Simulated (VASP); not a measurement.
# Re (Immm) in VASP: further runs

Re is run at these levels: PBEsol; tasks: single point.

All numbers are computed with VASP 6.6.1; they aren't measurements. Logs are shortened: lines on timing, memory, paths and dates and some standing lists are left out, and cuts for length are marked.

**1. The cell of the first run**

Symmetry: Immm, No. 71, orthorhombic system. Conventional cell: a = 2.783 Å, b = 2.804 Å, c = 3.950 Å, α = 90.00°, β = 90.00°, γ = 90.00°. Within 3.7 Å of Re (site symmetry mmm) lie 12 Re at 2.78 to 2.80 Å.

This isn't the form of Re at room conditions, which is hcp.

**2. Single point, PBEsol (strain +0.0075 x Voigt [0, 0, 0, 0, 0, 1])**

Input file INCAR:

```
SYSTEM = Re
PREC = Accurate
ENCUT = 520
EDIFF = 1E-6
ISMEAR = 0
SIGMA = 0.15
LREAL = .False.
LASPH = .True.
NELM = 80
ALGO = Fast
ISIF = 2
LWAVE = .False.
LCHARG = .False.
GGA = PS
NBANDS = 10
```

Input file KPOINTS:

```
regular mesh
0
Gamma
  20 20 20
  0 0 0
```

Input file POSCAR:

```
Re
1.0
    0.0074062500      1.9750000000      1.9750000000
    1.9750000000      0.0074062500      1.9750000000
    1.9824062500      1.9824062500      0.0000000000
Re
1
Direct
    0.0000000000      0.0000000000      0.0000000000
```

Potentials or basis: VASP PAW PBE potentials, release 64 (Re).

Launch:

```
cat potpaw_PBE.64/Re/POTCAR > POTCAR
mpirun -np 1 vasp_std > vasp.out
```

OUTCAR:

```text
SYSTEM = Re
   PREC = Accurate
   ENCUT = 520
   EDIFF = 1E-6
   ISMEAR = 0
   LREAL = .False.
   LASPH = .True.
   NELM = 80
   ISIF = 2
   GGA = PS

 ion  position               nearest neighbor table
   1  0.000  0.000  0.000-

  LATTYP: Found a body centered orthorhombic cell.
 ALAT       =     2.7825977665
 B/A-ratio  =     1.0075282309
 C/A-ratio  =     1.4195368255

  Lattice vectors:

 A1 = (   1.9750000000,   0.0074062500,  -1.9750000000)
 A2 = (  -1.9750000000,  -0.0074062500,  -1.9750000000)
 A3 = (   0.0074062500,   1.9750000000,   1.9750000000)

Analysis of symmetry for initial positions (statically):
=====================================================================
 Subroutine PRICEL returns:
 Original cell was already a primitive cell.

 Routine SETGRP: Setting up the symmetry group for a
 body centered orthorhombic supercell.

 Subroutine GETGRP returns: Found  8 space group operations
 (whereof  8 operations were pure point group operations)
 out of a pool of  8 trial point group operations.

The static configuration has the point symmetry D_2h.

Analysis of symmetry for dynamics (positions and initial velocities):
=====================================================================
 Subroutine PRICEL returns:
 Original cell was already a primitive cell.

 Routine SETGRP: Setting up the symmetry group for a
 body centered orthorhombic supercell.

 Subroutine GETGRP returns: Found  8 space group operations
 (whereof  8 operations were pure point group operations)
 out of a pool of  8 trial point group operations.

The dynamic configuration has the point symmetry D_2h.

 Subroutine INISYM returns: Found  8 space group operations
 (whereof  8 operations are pure point group operations),
 and found     1 'primitive' translations

----------------------------------------------------------------------------------------

                                     Primitive cell

  volume of cell :      15.4073

  direct lattice vectors                    reciprocal lattice vectors
     0.007406250  1.975000000  1.975000000    -0.254117498  0.254117498  0.253164557
     1.975000000  0.007406250  1.975000000     0.254117498 -0.254117498  0.253164557
     1.982406250  1.982406250  0.000000000     0.252218737  0.252218737 -0.253164557

  length of vectors
     2.793081605  2.793081605  2.803545805     0.439594925  0.439594925  0.437402418

  position of ions in fractional coordinates (direct lattice)
     0.000000000  0.000000000  0.000000000

  ion indices of the primitive-cell ions
   primitive index   ion index
                 1           1

----------------------------------------------------------------------------------------

 KPOINTS: regular mesh

Automatic generation of k-mesh.
 Grid dimensions read from file:
 generate k-points for:   20   20   20

 Generating k-lattice:

  Cartesian coordinates                     Fractional coordinates (reciprocal lattice)
    -0.012705875  0.012705875  0.012658228     0.050000000  0.000000000  0.000000000
     0.012705875 -0.012705875  0.012658228     0.000000000  0.050000000  0.000000000
     0.012610937  0.012610937 -0.012658228     0.000000000  0.000000000  0.050000000

  Length of vectors
     0.021979746  0.021979746  0.021870121

  Shift w.r.t. Gamma in fractional coordinates (k-lattice)
     0.000000000  0.000000000  0.000000000

 Subroutine IBZKPT returns following result:
 ===========================================

 Found   1166 irreducible k-points:

 Following reciprocal coordinates:
            Coordinates               Weight
  0.000000  0.000000  0.000000      1.000000
  0.050000 -0.000000  0.000000      4.000000
  0.100000  0.000000  0.000000      4.000000
  0.150000  0.000000  0.000000      4.000000
  0.200000  0.000000  0.000000      4.000000
  0.250000  0.000000  0.000000      4.000000
[... 16 lines left out ...]
 -0.400000  0.050000  0.000000      4.000000
 -0.350000  0.050000  0.000000      4.000000
 [... further k-points ...]
   k-points           NKPTS =   1166   k-points in BZ     NKDIM =   1166   number of bands    NBANDS=     10
   number of dos      NEDOS =    301   number of ions     NIONS =      1
   total plane-waves  NPLWV =  13824
   dimension x,y,z NGX =    24 NGY =   24 NGZ =   24
   dimension x,y,z NGXF=    48 NGYF=   48 NGZF=   48
   ions per type =               1
   NGX,Y,Z   is equivalent  to a cutoff of  14.28, 14.28, 14.23 a.u.
   NGXF,Y,Z  is equivalent  to a cutoff of  28.57, 28.57, 28.46 a.u.
 SYSTEM =  Re
   PREC   = accura    normal or accurate (medium, high low for compatibility)
   ISTART =      0    job   : 0-new  1-cont  2-samecut
   ICHARG =      2    charge: 1-file 2-atom 10-const
   ISPIN  =      1    spin polarized calculation?
   LNONCOLLINEAR =      F non collinear calculations
   LSORBIT =      F    spin-orbit coupling
   LASPH  =      T    aspherical Exc in radial PAW
   ENCUT  =  520.0 eV  38.22 Ry    6.18 a.u.   5.19  5.19  5.21*2*pi/ulx,y,z
   NELM   =     80;   NELMIN=  2; NELMDL= -5     # of ELM steps
   EDIFF  = 0.1E-05   stopping-criterion for ELM
   LREAL  =      F    real-space projection
   EDIFFG = 0.1E-04   stopping-criterion for IOM
   NSW    =      0    number of steps for IOM
   IBRION =     -1    ionic relax: 0-MD 1-quasi-New 2-CG
   NFREE  =      0    steps in history (QN), initial steepest desc. (CG)
   ISIF   =      2    stress and relaxation
   ISYM   =      2    0-nonsym 1-usesym 2-fastsym
   POTIM  = 0.5000    time-step for ionic-motion
   TEBEG  =    0.0;   TEEND  =   0.0 temperature during run
   PSTRESS=    0.0 pullay stress
   NELECT =       7.0000    total number of electrons
   NUPDOWN=      -1.0000    fix difference up-down
   EMIN   =  10.00;   EMAX   =-10.00  energy-range for DOS
   EFERMI =   0.00;   METHOD = LEGACY
   ISMEAR =     0;   SIGMA  =   0.15  broadening in eV -4-tet -1-fermi 0-gaus
   EFERMI_NEDOS =   21; number of points for ismear=-14 and -15
   IALGO  =     68    algorithm
   IMIX   =      4    mixing-type and parameters
     AMIX     =   0.40;   BMIX     =  1.00
     AMIX_MAG =   1.60;   BMIX_MAG =  1.00
  volume/ion in A,a.u.               =      15.41       103.97
  Fermi-wavevector in a.u.,A,eV,Ry     =   1.258536  2.378289 21.550457  1.583914
  Thomas-Fermi vector in A             =   2.392141
   LORBIT       =      0    0 simple, 1 ext, 2 COOP (PROOUT), +10 PAW based schemes
   GGA     = PS    functional components
   LHFCALC =     F    Hartree Fock is set to
   AEXX    =    0.0000 exact exchange contribution
   IVDW    =     0    specifies the selected vdW correction
   LEPSILON=     F    determine dielectric tensor
   LRPA    =     F    only Hartree local field effects (RPA)
 non-spin polarized calculation
 RMM-DIIS sequential band-by-band and
 Gauss-broadening in eV      SIGMA  =   0.15
  energy-cutoff  :      520.00
  volume of cell :       15.41
 maximum number of plane-waves:       430
 NGX is ok and might be reduce to    24

 number of electron       7.0000000 magnetization

 Free energy of the ion-electron system (eV)
  ---------------------------------------------------
  ext. energy  EPLUGINS =         0.00000000
  ---------------------------------------------------
  free energy    TOTEN  =       -13.25738076 eV

  energy without entropy =      -13.24742502  energy(sigma->0) =      -13.25240289

 E-fermi :   7.4283     XC(G=0): -13.5694

 val. band max:        7.4268285208   @ k =   0.3500   0.3500   0.1500
 cond. band min:       7.4283493529   @ k =  -0.4500   0.0000   0.2500
 fundamental gap:      0.0015208321
 Fermi energy:         7.4283198986

 k-point     1 :       0.0000    0.0000    0.0000
  band No.  band energies     occupation
      1      -2.4167      2.00000
      2       5.5583      2.00000
      3       5.6232      2.00000
      4       5.6919      2.00000
      5       8.5971      0.00000
      6       8.5971      0.00000
      7      21.3269      0.00000
      8      26.5876      0.00000
      9      26.6967      0.00000
     10      26.8057      0.00000

 k-point     2 :       0.0500   -0.0000    0.0000
  band No.  band energies     occupation
      1      -2.3050      2.00000
      2       5.5840      2.00000
      3       5.6111      2.00000
      4       5.7085      2.00000
      5       8.5533      0.00000
      6       8.5541      0.00000
      7      21.5442      0.00000
      8      26.1398      0.00000
      9      26.7908      0.00000
     10      26.9360      0.00000

 k-point     3 :       0.1000    0.0000    0.0000
  band No.  band energies     occupation
      1      -1.9792      2.00000
      2       5.3851      2.00000
      3       5.7536      2.00000
      4       5.8495      2.00000
      5       8.4483      0.00000
      6       8.4510      0.00000
      7      22.1473      0.00000
      8      24.9393      0.00000
      9      27.3843      0.00000
     10      27.5196      0.00000

 k-point     4 :       0.1500    0.0000    0.0000
  band No.  band energies     occupation
      1      -1.4690      2.00000
      2       5.1221      2.00000
      3       5.9303      2.00000
      4       6.0325      2.00000
      5       8.3619      0.00000
      6       8.3680      0.00000
      7      22.8403      0.00000
      8      23.8877      0.00000
      9      28.3239      0.00000
     10      28.4469      0.00000

 k-point     5 :       0.2000    0.0000    0.0000
  band No.  band energies     occupation
      1      -0.8335      2.00000
      2       4.8989      2.00000
      3       6.0434      2.00000
      4       6.1501      2.00000
      5       8.4193      0.00000
      6       8.4332      0.00000
      7      22.2155      0.00000
      8      24.2884      0.00000
      9      29.5510      0.00000
     10      29.6490      0.00000

 k-point     6 :       0.2500    0.0000    0.0000
  band No.  band energies     occupation
      1      -0.1743      2.00000
      2       4.8409      2.00000
      3       6.0131      2.00000
      4       6.1190      2.00000
      5       8.7154      0.00000
      6       8.7436      0.00000
      7      21.1580      0.00000
      8      24.7108      0.00000
      9      30.8974      0.00000
     10      30.9880      0.00000
[... 183 lines left out ...]
 k-point    21 :       0.5000    0.0500    0.0000
  band No.  band energies     occupation
      1       0.9626      2.00000
      2       5.3442      2.00000
      3       5.4597      2.00000
      4       7.3515      1.53126
      5      10.9698      0.00000
      6      11.2670      0.00000
      7      16.7385      0.00000
      8      21.0204      0.00000
      9      26.8253      0.00000
     10      27.0265      0.00000

 k-point    22 :      -0.4500    0.0500    0.0000
  band No.  band energies     occupation
      1       0.9627      2.00000
      2       5.3735      2.00000
      3       5.4582      2.00000
      4       7.2496      1.90801
      5      10.7647      0.00000
      6      11.3558      0.00000
      7      16.8817      0.00000
      8      21.0813      0.00000
      9      26.8484      0.00000
     10      27.2062      0.00000

 k-point    23 :      -0.4000    0.0500    0.0000
  band No.  band energies     occupation
      1       0.9452      2.00000
      2       5.4798      2.00000
      3       5.5335      2.00000
      4       6.6232      2.00000
      5      10.2984      0.00000
      6      11.0949      0.00000
      7      17.7179      0.00000
      8      21.5381      0.00000
      9      27.2651      0.00000
     10      28.1655      0.00000

 k-point    24 :      -0.3500    0.0500    0.0000
  band No.  band energies     occupation
      1       0.8566      2.00000
      2       5.6475      2.00000
      3       5.6769      2.00000
      4       5.8063      2.00000
      5       9.6761      0.00000
      6      10.5936      0.00000
      7      18.8312      0.00000
      8      22.4434      0.00000
      9      28.1590      0.00000
     10      29.6048      0.00000

 [... further k-points ...]
[... 5 lines left out ...]
  --------------------------------------------------------------------------------------
  -------------------------------------------------------------------------------------
  Total       -1.8284572     -1.8284572     -1.8308842     -0.1414705      0.0000000      0.0000000
  in kB     -190.1385601   -190.1385601   -190.3909348    -14.7113093      0.0000000      0.0000000
  external PRESSURE =    -190.2226850 kB  Pullay stress =       0.0000000 kB

 VOLUME and BASIS-vectors are now :
 -----------------------------------------------------------------------------
  energy-cutoff  :      520.00
  volume of cell :       15.41
      direct lattice vectors                 reciprocal lattice vectors
     0.007406250  1.975000000  1.975000000    -0.254117498  0.254117498  0.253164557
     1.975000000  0.007406250  1.975000000     0.254117498 -0.254117498  0.253164557
     1.982406250  1.982406250  0.000000000     0.252218737  0.252218737 -0.253164557

 POSITION                                       TOTAL-FORCE (eV/Angst)
 -----------------------------------------------------------------------------------
      0.00000      0.00000      0.00000         0.000000      0.000000      0.000000
 -----------------------------------------------------------------------------------
    total drift:                               -0.000000     -0.000000     -0.000000

  FREE ENERGIE OF THE ION-ELECTRON SYSTEM (eV)
  ---------------------------------------------------
  free  energy   TOTEN  =       -13.2573807595 eV

  energy  without entropy=      -13.2474250171  energy(sigma->0) =      -13.25240289
```

Run time: 69 s. Hardware: 1 thread of Intel Xeon 6975P-C (Granite Rapids), shared host; peak memory 0.3 GiB.

What came out:

```
Free energy            : -13.2574 eV
Pressure               : -19.0 GPa
Band gap on the k mesh : zero (an odd number of electrons rules out a gap without spin polarisation)
```

Caveat: the cell differs from its parent crystal (strain +0.0075 x Voigt [0, 0, 0, 0, 0, 1]); the cell stands under tension; the PAW data sets were made with another functional, which shifts forces and pressure a little; spin-orbit coupling is left out, which moves the levels of the heavy elements.

**3. Single point, PBEsol (strain +0.0025 x Voigt [0, 0, 0, 0, 0, 1])**

Input file INCAR:

```
PREC = Accurate
ENCUT = 520
EDIFF = 1E-7
ISMEAR = 0
SIGMA = 0.15
LREAL = False
LASPH = True
NELM = 100
ALGO = Fast
ISIF = 2
LWAVE = False
LCHARG = False
GGA = PS
NBANDS = 10
```

Input file KPOINTS:

```
regular mesh
0
Gamma
  20 20 20
```

Input file POSCAR:

```
Re
1.0
    0.0024687500      1.9750000000      1.9750000000
    1.9750000000      0.0024687500      1.9750000000
    1.9774687500      1.9774687500      0.0000000000
Re
1
Direct
    0.0000000000      0.0000000000      0.0000000000
```

Potentials or basis: VASP PAW PBE potentials, release 64 (Re).

Launch:

```
cat potpaw_PBE.64/Re/POTCAR > POTCAR
mpirun -np 1 vasp_std > vasp.out
```

OUTCAR:

```text
PREC = Accurate
   ENCUT = 520
   EDIFF = 1E-7
   ISMEAR = 0
   LREAL = False
   LASPH = True
   NELM = 100
   ISIF = 2
   GGA = PS

 ion  position               nearest neighbor table
   1  0.000  0.000  0.000-

  LATTYP: Found a body centered orthorhombic cell.
 ALAT       =     2.7895804460
 B/A-ratio  =     1.0025031289
 C/A-ratio  =     1.4159835418

  Lattice vectors:

 A1 = (   1.9750000000,   0.0024687500,  -1.9750000000)
 A2 = (  -1.9750000000,  -0.0024687500,  -1.9750000000)
 A3 = (   0.0024687500,   1.9750000000,   1.9750000000)

Analysis of symmetry for initial positions (statically):
=====================================================================
 Subroutine PRICEL returns:
 Original cell was already a primitive cell.

 Routine SETGRP: Setting up the symmetry group for a
 body centered orthorhombic supercell.

 Subroutine GETGRP returns: Found  8 space group operations
 (whereof  8 operations were pure point group operations)
 out of a pool of  8 trial point group operations.

The static configuration has the point symmetry D_2h.

Analysis of symmetry for dynamics (positions and initial velocities):
[... 158 lines left out ...]

 E-fermi :   7.4276     XC(G=0): -13.5695

 val. band max:        7.4252228000   @ k =   0.2000  -0.0000   0.3000
 cond. band min:       7.4300376288   @ k =  -0.4500   0.0000   0.2500
 fundamental gap:      0.0048148288
 Fermi energy:         7.4276079759

 k-point     1 :       0.0000    0.0000    0.0000
  band No.  band energies     occupation
      1      -2.4168      2.00000
      2       5.6019      2.00000
      3       5.6239      2.00000
      4       5.6464      2.00000
      5       8.5955      0.00000
      6       8.5955      0.00000
      7      21.3273      0.00000
      8      26.6595      0.00000
      9      26.6958      0.00000
     10      26.7322      0.00000
[... 287 lines left out ...]
 k-point    24 :      -0.3500    0.0500    0.0000
  band No.  band energies     occupation
      1       0.8472      2.00000
      2       5.6171      2.00000
      3       5.7170      2.00000
      4       5.7937      2.00000
      5       9.6990      0.00000
      6      10.5645      0.00000
      7      18.8035      0.00000
      8      22.4374      0.00000
      9      28.1316      0.00000
     10      29.6720      0.00000

 [... further k-points ...]
[... 5 lines left out ...]
  --------------------------------------------------------------------------------------
  -------------------------------------------------------------------------------------
  Total       -1.8257605     -1.8257605     -1.8260372     -0.0471085      0.0000000      0.0000000
  in kB     -189.8557538   -189.8557538   -189.8845328     -4.8986870      0.0000000      0.0000000
  external PRESSURE =    -189.8653468 kB  Pullay stress =       0.0000000 kB

 VOLUME and BASIS-vectors are now :
 -----------------------------------------------------------------------------
  energy-cutoff  :      520.00
  volume of cell :       15.41
      direct lattice vectors                 reciprocal lattice vectors
     0.002468750  1.975000000  1.975000000    -0.253481409  0.253481409  0.253164557
     1.975000000  0.002468750  1.975000000     0.253481409 -0.253481409  0.253164557
     1.977468750  1.977468750  0.000000000     0.252848496  0.252848496 -0.253164557

 POSITION                                       TOTAL-FORCE (eV/Angst)
 -----------------------------------------------------------------------------------
      0.00000      0.00000      0.00000         0.000000      0.000000      0.000000
 -----------------------------------------------------------------------------------
    total drift:                               -0.000000     -0.000000      0.000000

  FREE ENERGIE OF THE ION-ELECTRON SYSTEM (eV)
  ---------------------------------------------------
  free  energy   TOTEN  =       -13.2578280936 eV

  energy  without entropy=      -13.2478571804  energy(sigma->0) =      -13.25284264
```

Wall time 79 s (1 thread of Intel Xeon 6975P-C (Granite Rapids), shared host); peak memory 0.3 GiB.

Results:

* Free energy: -13.2578 eV
* Pressure: -19.0 GPa
* Band gap on the k mesh: zero (an odd number of electrons rules out a gap without spin polarisation)

Stress tensor (GPa, compression positive):
```
-18.99  -0.49   0.00
 -0.49 -18.99   0.00
  0.00   0.00 -18.99
```

Caveat: the cell differs from its parent crystal (strain +0.0025 x Voigt [0, 0, 0, 0, 0, 1]); the cell stands under tension; the PAW data sets were made with another functional, which shifts forces and pressure a little; spin-orbit coupling is left out, which moves the levels of the heavy elements.
